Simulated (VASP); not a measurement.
**Co: single point with RPBE**

The system is Co.

```xyz
2
Lattice="2.3747 0.0000 0.0000 -1.1874 2.0566 0.0000 0.0000 0.0000 3.8261" Properties=species:S:1:pos:R:3 pbc="T T T"
Co    0.0000    1.3710    0.9565
Co    1.1874    0.6855    2.8696
```

```
Program                : VASP 6.6.1
Task                   : single point
Functional             : RPBE
Potentials or basis    : VASP PAW PBE potentials, release 64 (Co)
Cutoff                 : 520 eV
k mesh                 : 24 × 24 × 13
Occupations            : fermi-dirac, width 0.1 eV
Spin                   : no spin polarisation
Dipole correction      : no
Further INCAR settings : ALGO = Normal; EDIFF = 1e-07; NBANDS = 16
```

```
Pressure               : 38.4 GPa
Band gap on the k mesh : zero (bands 9 and 10 overlap by 1.79 eV)
```

Stress tensor (GPa, compression positive):
```
38.11  0.00  0.00
 0.00 38.11  0.00
 0.00  0.00 38.85
```

Levels at points of the mesh, in eV from the Fermi level:
| k point | band 7 | band 8 | band 9 | band 10 | band 11 | band 12 |
| --- | --- | --- | --- | --- | --- | --- |
| (0.00, 0.00, 0.00) | -1.76 | -1.33 | -1.33 | -0.16 | 0.12 | 0.12 |
| (0.50, 0.00, 0.00) | -1.70 | 0.29 | 0.43 | 0.49 | 2.21 | 4.50 |

Run time: 46 s on 1 thread of Intel(R) Xeon(R) 6975P-C (Granite Rapids) (shared host), peak memory 0.22 GiB.

Caveat: the cell stands under pressure; the PAW data sets were made with another functional, which shifts forces and pressure a little; the run has no spin polarisation. Spin polarisation is off, so any magnetic state and its effect on volume and gap are missing.
